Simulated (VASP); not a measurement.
# HfB2 (P6/mmm) in VASP: settings compared

The runs below take HfB2 through relaxation of shape and atoms at fixed volume, with BLYP+D3(BJ), PBE, RPBE.

Everything below comes from runs of VASP 6.6.1. Logs are shortened: lines on timing, memory, paths and dates and some standing lists are left out, and cuts for length are marked.

## Step 1: The cell of the first run

Symmetry: P6/mmm, No. 191, hexagonal system. Conventional cell: a = 3.125 Å, b = 3.125 Å, c = 3.498 Å, α = 90.00°, β = 90.00°, γ = 120.00°. Within 3.3 Å of Hf (site symmetry 6/mmm) lie 12 B at 2.51 Å and 6 Hf at 3.13 Å. B (site symmetry -6m2) has 3 B at 1.80 Å within 2.4 Å.

## Step 2: Relaxation of shape and atoms at fixed volume, BLYP+D3(BJ) (volume scaled by 1.02)

INCAR

```
PREC = Accurate ; ENCUT = 600
EDIFF = 1E-7 ; ISMEAR = 0
SIGMA = 0.05 ; LREAL = F
LASPH = T ; NELM = 80
ALGO = Normal ; ISIF = 4
LWAVE = F ; LCHARG = F
GGA = B5 ; ALDAX = 1.0
AGGAX = 1.0 ; AGGAC = 1.0
ALDAC = 0.0 ; IVDW = 12
VDW_S6 = 1.0 ; VDW_S8 = 2.6996
VDW_A1 = 0.4298 ; VDW_A2 = 4.2359
IBRION = 2 ; NSW = 60
EDIFFG = -0.01
```

KPOINTS

```
regular mesh
0
Gamma
  8 8 8
```

POSCAR

```
HfB2
1.0
    3.1253817518      0.0000000000      0.0000000000
   -1.5626908759      2.7066599936      0.0000000000
    0.0000000000      0.0000000000      3.4982684888
Hf B
1 2
Direct
    0.0000000000      0.0000000000      0.0000000000
    0.3333333333      0.6666666667      0.5000000000
    0.6666666667      0.3333333333      0.5000000000
```

Potentials or basis: VASP PAW PBE potentials, release 64 (Hf_pv, B).

Run with:

```console
cat potpaw_PBE.64/Hf_pv/POTCAR potpaw_PBE.64/B/POTCAR > POTCAR
mpirun -np 1 vasp_std > vasp.out
```

OUTCAR:

```text
PREC = Accurate
   ENCUT = 600
   EDIFF = 1E-7
   ISMEAR = 0
   LREAL = F
   LASPH = T
   NELM = 80
   ISIF = 4
   GGA = B5
   IVDW = 12
   IBRION = 2
   NSW = 60
   EDIFFG = -0.01
 IVDW          = 12

 ion  position               nearest neighbor table
   1  0.000  0.000  0.000-   2 2.51   3 2.51   2 2.51   3 2.51   3 2.51   3 2.51   2 2.51   2 2.51
                             3 2.51   3 2.51   2 2.51   2 2.51
   2  0.333  0.667  0.500-   3 1.80   3 1.80   3 1.80   1 2.51   1 2.51   1 2.51   1 2.51   1 2.51
                             1 2.51
   3  0.667  0.333  0.500-   2 1.80   2 1.80   2 1.80   1 2.51   1 2.51   1 2.51   1 2.51   1 2.51
                             1 2.51

  LATTYP: Found a hexagonal cell.
 ALAT       =     3.1253817518
 C/A-ratio  =     1.1193091810

  Lattice vectors:

 A1 = (   3.1253817518,   0.0000000000,   0.0000000000)
 A2 = (  -1.5626908759,   2.7066599936,   0.0000000000)
 A3 = (   0.0000000000,   0.0000000000,   3.4982684888)

Analysis of symmetry for initial positions (statically):
=====================================================================
 Subroutine PRICEL returns:
 Original cell was already a primitive cell.

 Routine SETGRP: Setting up the symmetry group for a
 hexagonal supercell.

 Subroutine GETGRP returns: Found 24 space group operations
 (whereof 24 operations were pure point group operations)
 out of a pool of 24 trial point group operations.

The static configuration has the point symmetry D_6h.

Analysis of symmetry for dynamics (positions and initial velocities):
=====================================================================
 Subroutine PRICEL returns:
 Original cell was already a primitive cell.

 Routine SETGRP: Setting up the symmetry group for a
 hexagonal supercell.

 Subroutine GETGRP returns: Found 24 space group operations
 (whereof 24 operations were pure point group operations)
 out of a pool of 24 trial point group operations.

The dynamic configuration has the point symmetry D_6h.

 Subroutine INISYM returns: Found 24 space group operations
 (whereof 24 operations are pure point group operations),
 and found     1 'primitive' translations

----------------------------------------------------------------------------------------

                                     Primitive cell

  volume of cell :      29.5931

[... 162 lines left out ...]
    -1.562690876  2.706659994  0.000000000     0.000000000  0.369459039  0.000000000
     0.000000000  0.000000000  3.498268489     0.000000000  0.000000000  0.285855704

 POSITION                                       TOTAL-FORCE (eV/Angst)
 -----------------------------------------------------------------------------------
      0.00000      0.00000      0.00000        -0.000000      0.000000      0.000000
     -0.00000      1.80444      1.74913        -0.000000      0.000000     -0.000000
      1.56269      0.90222      1.74913         0.000000      0.000000      0.000000
 -----------------------------------------------------------------------------------
    total drift:                               -0.000000      0.000000      0.000000

  FREE ENERGIE OF THE ION-ELECTRON SYSTEM (eV)
  ---------------------------------------------------
  free  energy   TOTEN  =       -25.8743764272 eV

  energy  without entropy=      -25.8735176160  energy(sigma->0) =      -25.87394702

--------------------------------------- Ionic step        2  -------------------------------------------

 number of electron      16.0000000 magnetization

 Free energy of the ion-electron system (eV)
  ---------------------------------------------------
  ext. energy  EPLUGINS =         0.00000000
  ---------------------------------------------------
  free energy    TOTEN  =       -23.35744405 eV

  energy without entropy =      -23.35646887  energy(sigma->0) =      -23.35695646

 E-fermi :   8.1642     XC(G=0): -11.9626

 val. band max:        8.1628568951   @ k =   0.1250   0.1250   0.2500
 cond. band min:       8.2330488847   @ k =   0.0000   0.0000   0.2500
 fundamental gap:      0.0701919896
 Fermi energy:         8.1642062272

 k-point     1 :       0.0000    0.0000    0.0000
  band No.  band energies     occupation
      1     -22.4954      2.00000
      2     -21.9602      2.00000
      3     -21.9602      2.00000
      4      -5.4491      2.00000
      5       5.2476      2.00000
      6       5.3431      2.00000
      7       5.3431      2.00000
      8       5.3597      2.00000
      9      12.1489      0.00000
     10      12.1489      0.00000
     11      12.6033      0.00000
     12      12.6033      0.00000
[... 331 lines left out ...]
 k-point    24 :       0.3750    0.0000    0.2500
  band No.  band energies     occupation
      1     -22.6234      2.00000
      2     -22.4871      2.00000
      3     -22.1050      2.00000
      4      -2.5065      2.00000
      5       0.6377      2.00000
      6       4.1433      2.00000
      7       4.2983      2.00000
      8       5.5611      2.00000
      9       9.8898      0.00000
     10      12.0259      0.00000
     11      13.3147      0.00000
     12      13.9989      0.00000

 [... further k-points ...]

------------------------ aborting loop because EDIFF is reached ----------------------------------------

 Edisp (eV)   -2.51715

 E8    (eV) :    -1.8760

  FORCE on cell =-STRESS in cart. coord.  units (eV):
  Direction    XX          YY          ZZ          XY          YZ          ZX
  --------------------------------------------------------------------------------------
  -------------------------------------------------------------------------------------
  Total      -0.85762    -0.85762    -0.85127     0.00000     0.00000    -0.00000
  in kB     -46.43178   -46.43178   -46.08779     0.00000     0.00000    -0.00000
  external pressure =      -46.32 kB  Pullay stress =        0.00 kB

 VOLUME and BASIS-vectors are now :
 -----------------------------------------------------------------------------
  energy-cutoff  :      600.00
  volume of cell :       29.59
      direct lattice vectors                 reciprocal lattice vectors
     3.122022653  0.000000000  0.000000000     0.320305171  0.184928277 -0.000000000
    -1.561011326  2.703750928  0.000000000     0.000000000  0.369856554 -0.000000000
     0.000000000  0.000000000  3.505800371    -0.000000000 -0.000000000  0.285241569

 POSITION                                       TOTAL-FORCE (eV/Angst)
 -----------------------------------------------------------------------------------
      3.12202      0.00000      0.00000        -0.000000     -0.000000      0.000000
     -0.00000      1.80250      1.75290        -0.000000      0.000000     -0.000000
      1.56101      0.90125      1.75290         0.000000      0.000000     -0.000000
 -----------------------------------------------------------------------------------
    total drift:                               -0.000000      0.000000     -0.000000

  FREE ENERGIE OF THE ION-ELECTRON SYSTEM (eV)
  ---------------------------------------------------
  free  energy   TOTEN  =       -25.8745978957 eV

  energy  without entropy=      -25.8736227197  energy(sigma->0) =      -25.87411031

 reached required accuracy - stopping structural energy minimisation
```

CONTCAR:

```text
HfB2
   1.00000000000000
     3.1220226525261330    0.0000000000000000    0.0000000000000000
    -1.5610113262630665    2.7037509282944718    0.0000000000000000
     0.0000000000000000    0.0000000000000000    3.5058003706176124
  Hf              B
     1     2
Direct
     1.0000000000000000    0.0000000000000000    0.0000000000000000
     0.3333333332999970    0.6666666667000030    0.5000000000000000
     0.6666666667000030    0.3333333332999970    0.5000000000000000

  0.00000000E+00  0.00000000E+00  0.00000000E+00
  0.00000000E+00  0.00000000E+00  0.00000000E+00
  0.00000000E+00  0.00000000E+00  0.00000000E+00
```

Run time: 24 s. Hardware: 1 thread of Intel Xeon 6975P-C (Granite Rapids), shared host; peak memory 0.18 GiB.

Results:

- Free energy: -25.8746 eV
- Energy gained by relaxing: 0.1 meV/atom
- Ionic steps: 2
- Pressure after relaxing: -4.6 GPa
- Band gap on the k mesh: zero (band 8 reaches 8.94 eV, above the bottom of band 9 at 8.16 eV)
- Dispersion energy per atom: -0.839 eV

The path:
```tsv
step	energy change (eV)	largest force (eV/Å)	pressure (GPa)	volume (Å³)
1	0.0000	0.0000	-4.70	29.59
2	-0.0002	0.0000	-4.63	29.59
```

Final structure:
```
CELL_PARAMETERS angstrom
3.12202 0.00000 0.00000
-1.56101 2.70375 0.00000
0.00000 0.00000 3.50580
ATOMIC_POSITIONS crystal
Hf 0.00000 0.00000 0.00000
B 0.33333 0.66667 0.50000
B 0.66667 0.33333 0.50000
```

Caveat: the cell differs from its parent crystal (volume scaled by 1.02); the PAW data sets were made with another functional, which shifts forces and pressure a little; spin-orbit coupling is left out, which moves the levels of the heavy elements; pairwise dispersion overbinds metals, which lowers pressure and volume.

## Step 3: Relaxation of shape and atoms at fixed volume, PBE

This run uses another cell than the first one, of 9.90 Å³/atom, 1.004 times its volume.

INCAR

```
  ALGO = Normal
  EDIFF = 1E-6
  EDIFFG = -0.015
  ENCUT = 600
  GGA = PE
  IBRION = 2
  ISIF = 4
  ISMEAR = 0
  LASPH = True
  LCHARG = False
  LREAL = False
  LWAVE = False
  NELM = 60
  NSW = 60
  PREC = Accurate
  SIGMA = 0.05
```

KPOINTS

```
k-points
0
Gamma
  8 8 8
```

POSCAR

```
HfB2
1.0
    3.1644815100      0.0000000000      0.0000000000
   -1.5822407550      2.7405213774      0.0000000000
    0.0000000000      0.0000000000      3.4263805287
Hf B
1 2
Direct
    0.0000000000      0.0000000000      0.0000000000
    0.3333333333      0.6666666667      0.5000000000
    0.6666666667      0.3333333333      0.5000000000
```

Potentials or basis: VASP PAW PBE potentials, release 64 (Hf_pv, B).

Run with:

```console
cat potpaw_PBE.64/Hf_pv/POTCAR potpaw_PBE.64/B/POTCAR > POTCAR
mpirun -np 1 vasp_std > vasp.out
```

Wall time 18 s (1 thread of Intel Xeon 6975P-C (Granite Rapids), shared host); peak memory 0.17 GiB.

Results (log left out):

```
Free energy               : -26.3975 eV
Energy gained by relaxing : 3.3 meV/atom
Ionic steps               : 3
Pressure after relaxing   : 0.9 GPa
Band gap on the k mesh    : zero (band 8 reaches 8.23 eV, above the bottom of band 9 at 7.66 eV)
```

The path:
```tsv
step	energy change (eV)	largest force (eV/Å)	pressure (GPa)	volume (Å³)
1	0.0000	0.0000	0.57	29.71
2	-0.0098	0.0000	0.92	29.71
3	-0.0099	0.0000	0.89	29.71
```

Final structure:
```
Hf B
1.0
     3.14261    0.00000    0.00000
    -1.57131    2.72158    0.00000
     0.00000    0.00000    3.47424
Hf B
1 2
Direct
  0.00000 0.00000 0.00000
  0.33333 0.66667 0.50000
  0.66667 0.33333 0.50000
```

Levels at points of the mesh, in eV from the Fermi level:
| k point | band 5 | band 6 | band 7 | band 8 | band 9 | band 10 | band 11 | band 12 |
| --- | --- | --- | --- | --- | --- | --- | --- | --- |
| (0.00, 0.00, 0.00) | -2.97 | -2.90 | -2.90 | -2.75 | 4.04 | 4.04 | 4.70 | 4.71 |
| (0.50, 0.00, 0.00) | -9.04 | -4.10 | -3.43 | -2.85 | 2.13 | 2.75 | 5.60 | 5.73 |
| (0.00, 0.00, 0.50) | -8.34 | -1.20 | -1.20 | 0.31 | 0.31 | 1.03 | 1.03 | 2.29 |
| (0.50, 0.00, 0.50) | -7.49 | -4.97 | -4.69 | -2.66 | 4.00 | 4.21 | 6.27 | 7.26 |

Caveat: spin-orbit coupling is left out, which moves the levels of the heavy elements.

[end of part 1 of 3]
